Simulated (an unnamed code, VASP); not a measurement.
# Ca: VASP beside the unnamed code

```
CELL_PARAMETERS angstrom
4.82321 0.00000 0.00000
0.00000 4.82321 0.00000
0.00000 0.00000 4.38490
ATOMIC_POSITIONS crystal
Ca 0.50000 0.00000 0.34850
Ca 0.00000 0.50000 0.65150
```

Alike in both runs: task relaxation of cell and atoms; functional PBE; k mesh 4 × 4 × 4; occupations gaussian, width 0.1 eV; no spin polarisation.

```csv
,VASP,unnamed code
version,VASP 6.6.1,unnamed code
potentials or method,"VASP PAW PBE potentials, release 64 (Ca_sv), cutoff 600 eV","scalar-relativistic, plane waves, PAW"
valence electrons in the cell,20,20
```

```csv
,VASP,unnamed code,unnamed code less VASP
"gap on the k mesh at the Fermi level, each at its own relaxed structure (eV)",none,none,-
relaxed volume (Å³/atom),41.84,42.68,+0.839
relaxed length of the cell vector where the two differ most in proportion (Å),3.964,4.006,+0.0416
```

A gap of «none» marks a metal or a gap that the smearing closes.

Noted on VASP's run: the volume moved by over 15 %.

Time and hardware:

|  | VASP | unnamed code |
| --- | --- | --- |
| wall time | not given | 19 s |
| run on | 1 core | 1 thread |
| processor | Intel Xeon Platinum 8375C (Ice Lake) | Intel Xeon at 2.5 GHz (Skylake/Cascade Lake) |
| launch command | `mpirun -np 1 vasp_std > vasp.out` | `dft run input.yaml --threads 1 --pin off --max-ram 2560MiB --backend cpu --events-out ev --progress --plain --runs-dir out` |

Each time is that of a single run on a host shared with other jobs, which can slow it. The unnamed code's time covers its whole relaxation, of 5 steps. The unnamed code was a development build.
